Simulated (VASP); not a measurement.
# SiO2 (P4_2/mnm) in VASP: notebook

SiO2 is run at these levels: PBE; tasks: single point.

Everything below comes from runs of VASP 6.6.1. Logs are shortened: lines on timing, memory, paths and dates and some standing lists are left out, and cuts for length are marked.

### 1 The cell of the first run

The structure is tetragonal, space group P4_2/mnm (No. 136). Conventional cell: a = 4.231 Å, b = 4.231 Å, c = 2.692 Å, α = 90.00°, β = 90.00°, γ = 90.00°. Within 2.4 Å of Si (site symmetry mmm) lie 6 O at 1.77 to 1.83 Å. O (site symmetry m2m) has 3 Si at 1.77 to 1.83 Å and 1 O at 2.31 Å within 2.4 Å.

### 2 Single point, PBE

Input file INCAR:

```
ALGO     = Normal         # electronic algorithm
EDIFF    = 1E-6           # SCF threshold, eV
ENCUT    = 600            # plane-wave cutoff, eV
GGA      = PE             # functional
GGA_COMPAT= F            
ISIF     = 2              # what is computed and relaxed
ISMEAR   = 0              # smearing method
LASPH    = T              # aspherical terms in the spheres
LCHARG   = T              # write CHGCAR
LELF     = T              # ELF
LREAL    = F              # projectors in reciprocal space
LVHAR    = T            
LWAVE    = F              # write WAVECAR
NBANDS   = 25             # bands
NELM     = 120            # most SCF steps
PREC     = Accurate       # precision mode
SIGMA    = 0.1            # smearing width, eV
```

Input file KPOINTS:

```
k-points
0
Gamma
  6 6 8
```

Input file POSCAR:

```
SiO2
1.0
    4.2309944861      0.0000000000      0.0000000000
    0.0000000000      4.2309944861      0.0000000000
    0.0000000000      0.0000000000      2.6919924602
Si O
2 4
Direct
    0.0000000000      0.0000000000      0.0000000000
    0.5000000000      0.5000000000      0.5000000000
    0.3066743340      0.3066743340      0.0000000000
    0.6933256660      0.6933256660      0.0000000000
    0.1933256660      0.8066743340      0.5000000000
    0.8066743340      0.1933256660      0.5000000000
```

Potentials or basis: VASP PAW PBE potentials, release 64 (Si, O).

Command:

```sh
$ cat potpaw_PBE.64/Si/POTCAR potpaw_PBE.64/O/POTCAR > POTCAR
$ mpirun -np 1 vasp_std > vasp.out
```

OUTCAR:

```text
EDIFF = 1E-6
   ENCUT = 600
   GGA = PE
   ISIF = 2
   ISMEAR = 0
   LASPH = T
   LREAL = F
   NELM = 120
   PREC = Accurate

 ion  position               nearest neighbor table
   1  0.000  0.000  0.000-   5 1.77   6 1.77   5 1.77   6 1.77   3 1.83   4 1.83
   2  0.500  0.500  0.500-   3 1.77   4 1.77   3 1.77   4 1.77   5 1.83   6 1.83
   3  0.307  0.307  0.000-   2 1.77   2 1.77   1 1.83
   4  0.693  0.693  0.000-   2 1.77   2 1.77   1 1.83
   5  0.193  0.807  0.500-   1 1.77   1 1.77   2 1.83
   6  0.807  0.193  0.500-   1 1.77   1 1.77   2 1.83

  LATTYP: Found a simple tetragonal cell.
 ALAT       =     4.2309944861
 C/A-ratio  =     0.6362552513

  Lattice vectors:

 A1 = (   4.2309944861,   0.0000000000,   0.0000000000)
 A2 = (   0.0000000000,   4.2309944861,   0.0000000000)
 A3 = (   0.0000000000,   0.0000000000,   2.6919924602)

Analysis of symmetry for initial positions (statically):
=====================================================================
 Subroutine PRICEL returns:
 Original cell was already a primitive cell.

 Routine SETGRP: Setting up the symmetry group for a
 simple tetragonal supercell.

 Subroutine GETGRP returns: Found 16 space group operations
 (whereof  8 operations were pure point group operations)
 out of a pool of 16 trial point group operations.

The static configuration has the point symmetry D_2h.
 The point group associated with its full space group is D_4h.

Analysis of symmetry for dynamics (positions and initial velocities):
=====================================================================
 Subroutine PRICEL returns:
 Original cell was already a primitive cell.

 Routine SETGRP: Setting up the symmetry group for a
 simple tetragonal supercell.

 Subroutine GETGRP returns: Found 16 space group operations
 (whereof  8 operations were pure point group operations)
 out of a pool of 16 trial point group operations.

The dynamic configuration has the point symmetry D_2h.
 The point group associated with its full space group is D_4h.

 Subroutine INISYM returns: Found 16 space group operations
 (whereof  8 operations are pure point group operations),
 and found     1 'primitive' translations

----------------------------------------------------------------------------------------

[... 95 lines left out ...]
   LNONCOLLINEAR =      F non collinear calculations
   LSORBIT =      F    spin-orbit coupling
   LASPH  =      T    aspherical Exc in radial PAW
   ENCUT  =  600.0 eV  44.10 Ry    6.64 a.u.   8.45  8.45  5.38*2*pi/ulx,y,z
   NELM   =    120;   NELMIN=  2; NELMDL= -5     # of ELM steps
   EDIFF  = 0.1E-05   stopping-criterion for ELM
   LREAL  =      F    real-space projection
   EDIFFG = 0.1E-04   stopping-criterion for IOM
   NSW    =      0    number of steps for IOM
   IBRION =     -1    ionic relax: 0-MD 1-quasi-New 2-CG
   NFREE  =      0    steps in history (QN), initial steepest desc. (CG)
   ISIF   =      2    stress and relaxation
   ISYM   =      2    0-nonsym 1-usesym 2-fastsym
   POTIM  = 0.5000    time-step for ionic-motion
   TEBEG  =    0.0;   TEEND  =   0.0 temperature during run
   PSTRESS=    0.0 pullay stress
   NELECT =      32.0000    total number of electrons
   NUPDOWN=      -1.0000    fix difference up-down
   EMIN   =  10.00;   EMAX   =-10.00  energy-range for DOS
   EFERMI =   0.00;   METHOD = LEGACY
   ISMEAR =     0;   SIGMA  =   0.10  broadening in eV -4-tet -1-fermi 0-gaus
   EFERMI_NEDOS =   21; number of points for ismear=-14 and -15
   IALGO  =     38    algorithm
   IMIX   =      4    mixing-type and parameters
     AMIX     =   0.40;   BMIX     =  1.00
     AMIX_MAG =   1.60;   BMIX_MAG =  1.00
  volume/ion in A,a.u.               =       8.03        54.20
  Fermi-wavevector in a.u.,A,eV,Ry     =   1.428253  2.699007 27.754627  2.039908
  Thomas-Fermi vector in A             =   2.548335
   LORBIT       =      0    0 simple, 1 ext, 2 COOP (PROOUT), +10 PAW based schemes
   GGA     = PE    functional components
   LHFCALC =     F    Hartree Fock is set to
   AEXX    =    0.0000 exact exchange contribution
   IVDW    =     0    specifies the selected vdW correction
   LEPSILON=     F    determine dielectric tensor
   LRPA    =     F    only Hartree local field effects (RPA)
 non-spin polarized calculation
 Gauss-broadening in eV      SIGMA  =   0.10
  energy-cutoff  :      600.00
  volume of cell :       48.19
 maximum number of plane-waves:      1634
 NGX is ok and might be reduce to    36
   NGX = 17   NGY = 17   NGZ = 11

 number of electron      32.0000007 magnetization

 Free energy of the ion-electron system (eV)
  ---------------------------------------------------
  ext. energy  EPLUGINS =         0.00000000
  ---------------------------------------------------
  free energy    TOTEN  =       -46.33089293 eV

  energy without entropy =      -46.33089293  energy(sigma->0) =      -46.33089293

 E-fermi :   8.1820     XC(G=0): -12.0906

 val. band max:        7.7606566833   @ k =   0.0000   0.0000   0.0000
 cond. band min:      12.7989199972   @ k =   0.0000   0.0000   0.0000
 fundamental gap:      5.0382633139
 Fermi energy:         8.1819966103

 k-point     1 :       0.0000    0.0000    0.0000
  band No.  band energies     occupation
      1     -14.4671      2.00000
      2     -11.0011      2.00000
      3     -11.0011      2.00000
      4     -10.8216      2.00000
      5      -2.8782      2.00000
      6       1.5161      2.00000
[... 661 lines left out ...]
     24      20.5322      0.00000
     25      21.3123      0.00000

 [... further k-points ...]
[... 5 lines left out ...]
  --------------------------------------------------------------------------------------
  -------------------------------------------------------------------------------------
  Total       -0.0089576     -0.0089576      0.0512420      0.0000000      0.0000000      0.0000000
  in kB       -0.2978130     -0.2978130      1.7036400      0.0000000      0.0000000      0.0000000
  external PRESSURE =       0.3693380 kB  Pullay stress =       0.0000000 kB

 VOLUME and BASIS-vectors are now :
 -----------------------------------------------------------------------------
  energy-cutoff  :      600.00
  volume of cell :       48.19
      direct lattice vectors                 reciprocal lattice vectors
     4.230994486  0.000000000  0.000000000     0.236351053  0.000000000  0.000000000
     0.000000000  4.230994486  0.000000000     0.000000000  0.236351053  0.000000000
     0.000000000  0.000000000  2.691992460     0.000000000  0.000000000  0.371472066

 POSITION                                       TOTAL-FORCE (eV/Angst)
 -----------------------------------------------------------------------------------
      0.00000      0.00000      0.00000        -0.000000      0.000000     -0.000000
      2.11550      2.11550      1.34600        -0.000000      0.000000     -0.000000
      1.29754      1.29754      0.00000         0.009727      0.009727     -0.000000
      2.93346      2.93346      0.00000        -0.009727     -0.009727      0.000000
      0.81796      3.41303      1.34600        -0.009727      0.009727     -0.000000
      3.41303      0.81796      1.34600         0.009727     -0.009727      0.000000
 -----------------------------------------------------------------------------------
    total drift:                                0.000000      0.000000     -0.000000

  FREE ENERGIE OF THE ION-ELECTRON SYSTEM (eV)
  ---------------------------------------------------
  free  energy   TOTEN  =       -46.3308929255 eV

  energy  without entropy=      -46.3308929255  energy(sigma->0) =      -46.33089293
```

OSZICAR:

```text
N       E                     dE             d eps       ncg     rms          rms(c)
DAV:   1     0.150364922504E+03    0.15036E+03   -0.19248E+04  2508   0.138E+03
DAV:   2    -0.432824759275E+02   -0.19365E+03   -0.18561E+03  3137   0.296E+02
DAV:   3    -0.508506034304E+02   -0.75681E+01   -0.75341E+01  3344   0.552E+01
DAV:   4    -0.509003157740E+02   -0.49712E-01   -0.49698E-01  2912   0.516E+00
DAV:   5    -0.509007170292E+02   -0.40126E-03   -0.40119E-03  3349   0.444E-01    0.170E+01
DAV:   6    -0.462652679566E+02    0.46354E+01   -0.13185E+01  3142   0.244E+01    0.770E+00
DAV:   7    -0.463117687327E+02   -0.46501E-01   -0.75966E-01  3159   0.495E+00    0.288E+00
DAV:   8    -0.463242170513E+02   -0.12448E-01   -0.26454E-02  3111   0.141E+00    0.108E+00
DAV:   9    -0.463307037777E+02   -0.64867E-02   -0.98112E-03  3178   0.836E-01    0.262E-01
DAV:  10    -0.463309164179E+02   -0.21264E-03   -0.56113E-04  3139   0.168E-01    0.469E-02
DAV:  11    -0.463308918045E+02    0.24613E-04   -0.94193E-05  3244   0.701E-02    0.906E-03
DAV:  12    -0.463308928145E+02   -0.10100E-05   -0.63002E-06  3136   0.177E-02    0.355E-03
DAV:  13    -0.463308929255E+02   -0.11105E-06   -0.61032E-07  2104   0.576E-03
   1 F= -.46330893E+02 E0= -.46330893E+02  d E =-.382048E-11
```

Wall time 53 s (1 thread of Intel Xeon 8259CL, shared host); peak memory 0.21 GiB.

What came out:

```
Free energy            : -46.3309 eV
Pressure               : 0.0 GPa
Largest force          : 0.014 eV/Å
Band gap on the k mesh : 5.04 eV
```

Forces in eV/Å, atoms in the order of the input:
```
Si   0.000  0.000  0.000
Si   0.000  0.000  0.000
O    0.010  0.010  0.000
O   -0.010 -0.010  0.000
O   -0.010  0.010  0.000
O    0.010 -0.010  0.000
```

Stress tensor (GPa, compression positive):
```
-0.03  0.00  0.00
 0.00 -0.03  0.00
 0.00  0.00  0.17
```

A k mesh can miss the band edges.

### 3 Single point, PBE

Input file INCAR:

```
SYSTEM = SiO2
PREC = Accurate ; ENCUT = 600
EDIFF = 1E-6 ; ISMEAR = 0
SIGMA = 0.02 ; LREAL = .FALSE.
LASPH = .TRUE. ; NELM = 120
ALGO = Normal ; ISIF = 2
LWAVE = .FALSE. ; LCHARG = .FALSE.
GGA = PE ; NBANDS = 25
GGA_COMPAT = .FALSE.
```

Input file KPOINTS:

```
regular mesh
0
G
  6 6 8
  0 0 0
```

Input file POSCAR:

```
SiO2
1.0
    4.2358786568      0.0000000000      0.0000000000
    0.0000000000      4.2358786568      0.0000000000
    0.0000000000      0.0000000000      2.6897034265
Si O
2 4
Direct
    0.0000000000      0.0000000000      0.0000000000
    0.5000000000      0.5000000000      0.5000000000
    0.3069935182      0.3069935182      0.0000000000
    0.6930064818      0.6930064818      0.0000000000
    0.1930064818      0.8069935182      0.5000000000
    0.8069935182      0.1930064818      0.5000000000
```

Potentials or basis: VASP PAW PBE potentials, release 64 (Si, O).

Command:

```sh
$ cat potpaw_PBE.64/Si/POTCAR potpaw_PBE.64/O/POTCAR > POTCAR
$ mpirun -np 1 vasp_std > vasp.out
```

It took 40 s on 1 thread of Intel Xeon 8259CL, shared host; peak memory 0.2 GiB.

It converged, with:

```
Free energy            : -46.3309 eV
Pressure               : -0.1 GPa
Largest force          : 0.021 eV/Å
Band gap on the k mesh : 5.03 eV
```

Forces on the atoms (eV/Å):
```
Si   0.000  0.000  0.000
Si   0.000  0.000  0.000
O   -0.015 -0.015  0.000
O    0.015  0.015  0.000
O    0.015 -0.015  0.000
O   -0.015  0.015  0.000
```

Stress tensor (GPa, compression positive):
```
-0.37  0.00  0.00
 0.00 -0.37  0.00
 0.00  0.00  0.35
```

Levels at points of the mesh, in eV from the valence-band top:
```tsv
k point	band 13	band 14	band 15	band 16	band 17	band 18	band 19	band 20
(0.00, 0.00, 0.00)	-2.50	-0.85	-0.85	0.00	5.03	6.61	8.30	8.30
(0.50, 0.00, 0.00)	-2.61	-2.61	-1.04	-1.04	7.30	7.30	8.89	8.89
(0.50, 0.50, 0.00)	-2.53	-2.53	-2.17	-2.17	7.02	7.02	9.79	9.79
(0.00, 0.00, 0.50)	-2.87	-2.87	-2.56	-2.56	8.63	8.63	12.20	12.20
(0.50, 0.00, 0.50)	-2.21	-2.21	-1.67	-1.67	8.44	8.44	9.43	9.43
(0.50, 0.50, 0.50)	-1.73	-1.73	-1.47	-1.47	6.81	6.81	10.69	10.69
```

A k mesh can miss the band edges.
